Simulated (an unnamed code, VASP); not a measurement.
## Two plane-wave programs on Zr2TaGe2

```
Zr Ta Ge
1.0
     3.57557    0.00000    0.00000
    -1.78779    3.09654    0.00000
     0.00000    0.00000    8.75292
Zr Ta Ge
2 1 2
Direct
  0.66667 0.33333 0.28372
  0.66667 0.33333 0.71628
  0.00000 0.00000 0.50000
  0.66667 0.33333 0.50000
  0.66667 0.33333 0.00000
```

Alike in both runs: task single point; functional PBE; k mesh 6 × 6 × 2; occupations gaussian, width 0.1 eV; no spin polarisation.

|  | VASP | unnamed code |
| --- | --- | --- |
| version | VASP 6.6.1 | unnamed code |
| potentials or method | VASP PAW PBE potentials, release 64 (Zr_sv, Ta_pv, Ge_d) | scalar-relativistic, plane waves, PAW |
| plane-wave cutoff (eV) | 620 | 420 |
| valence electrons in the cell | 63 | 65 |

|  | VASP | unnamed code | unnamed code less VASP |
| --- | --- | --- | --- |
| gap on the k mesh at the Fermi level (eV) | none | none | - |
| rms of the force components (eV/Å) | 7.939 | 7.716 | -0.2232 |

Atom by atom the forces differ by 0.223 eV/Å (rms over components). A gap of «none» marks a metal or a gap that the smearing closes. VASP's potentials hold 63 valence electrons a cell and the unnamed code's 65, so a difference there can come from the potentials and not from the codes.

Neither program's run includes spin-orbit coupling.

How long it took:

|  | VASP | unnamed code |
| --- | --- | --- |
| wall time | not given | 7 s |
| run on | 4 cores (one MPI rank each) | 1 thread |
| processor | Intel Xeon Platinum 8488C (Sapphire Rapids) | AMD EPYC (Zen 3) |
| launch command | `mpirun -np 4 vasp_std > vasp.out` | `dft run input.yaml --threads 1 --pin off --max-ram 2560MiB --backend cpu --events-out ev --progress --plain --runs-dir out` |

Each time is that of a single run on a host shared with other jobs, which can slow it. A run may also have computed things that aren't shown. The unnamed code was a development build. These times show the scale of the cost.
